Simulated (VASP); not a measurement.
Write the native input for VASP 6.6.1 that does the following.

```
Task                               : single point
Functional                         : PBEsol-based screened hybrid with 25 % exact exchange
Potentials or basis                : VASP PAW PBE potentials, release 64 (Au, Al)
Cutoff                             : 520 eV
k mesh                             : 4 × 4 × 4
Occupations                        : fermi-dirac, width 0.05 eV
Spin                               : no spin polarisation
Dipole correction                  : no
Grid for exact exchange (PRECFOCK) : Normal
Share of exact exchange            : 0.25
Further INCAR settings             : ALGO = Normal; EDIFF = 1e-06; NBANDS = 16
Screening parameter                : 0.207 1/Å
```

The system is Al2Au.

```
Au Al
1.0
     0.00000    3.00000    3.00000
     3.00000    0.00000    3.00000
     3.00000    3.00000    0.00000
Au Al
1 2
Direct
  0.00000 0.00000 0.00000
  0.75000 0.75000 0.75000
  0.25000 0.25000 0.25000
```

One way to write it, as run:

POSCAR

```
Al2Au
1.0
    0.0000000000      3.0000000000      3.0000000000
    3.0000000000      0.0000000000      3.0000000000
    3.0000000000      3.0000000000      0.0000000000
Au Al
1 2
Direct
    0.0000000000      0.0000000000      0.0000000000
    0.7500000000      0.7500000000      0.7500000000
    0.2500000000      0.2500000000      0.2500000000
```

INCAR.step1

```
SYSTEM = Al2Au
PREC = Accurate ; ENCUT = 520
EDIFF = 1E-5 ; ISMEAR = -1
SIGMA = 0.05 ; LREAL = .FALSE.
LASPH = .TRUE. ; NELM = 100
ALGO = Normal ; ISIF = 2
LWAVE = .TRUE. ; LCHARG = .FALSE.
NBANDS = 16 ; GGA = PE
```

INCAR.step2

```
SYSTEM = Al2Au
PREC = Accurate ; ENCUT = 520
EDIFF = 1E-6 ; ISMEAR = -1
SIGMA = 0.05 ; LREAL = .FALSE.
LASPH = .TRUE. ; NELM = 100
ALGO = Normal ; ISIF = 2
LWAVE = .FALSE. ; LCHARG = .FALSE.
GGA = PS ; LHFCALC = .TRUE.
AEXX = 0.25 ; HFSCREEN = 0.207
PRECFOCK = Normal ; NBANDS = 16
ISTART = 1
```

KPOINTS

```
Automatic mesh
0
G
  4 4 4
  0 0 0
```

Potentials or basis: VASP PAW PBE potentials, release 64 (Au, Al).

Launch:

```sh
$ cat potpaw_PBE.64/Au/POTCAR potpaw_PBE.64/Al/POTCAR > POTCAR
$ cp INCAR.step1 INCAR
$ mpirun -np 1 vasp_std > vasp.out
$ cp INCAR.step2 INCAR
$ mpirun -np 1 vasp_std > vasp.out
```

Results of the run:

```
Pressure               : -1.9 GPa
Band gap on the k mesh : zero (an odd number of electrons rules out a gap without spin polarisation)
```

Caveat: the k points lie up to 0.45 Å⁻¹ apart, too coarse for converged energies and pressures of a metal; the PAW data sets were made with another functional, which shifts forces and pressure a little; spin-orbit coupling is left out, which moves the levels of the heavy elements.

Run time: 10 min on 1 thread of Intel Xeon 8259CL (shared host), peak memory 0.28 GiB.
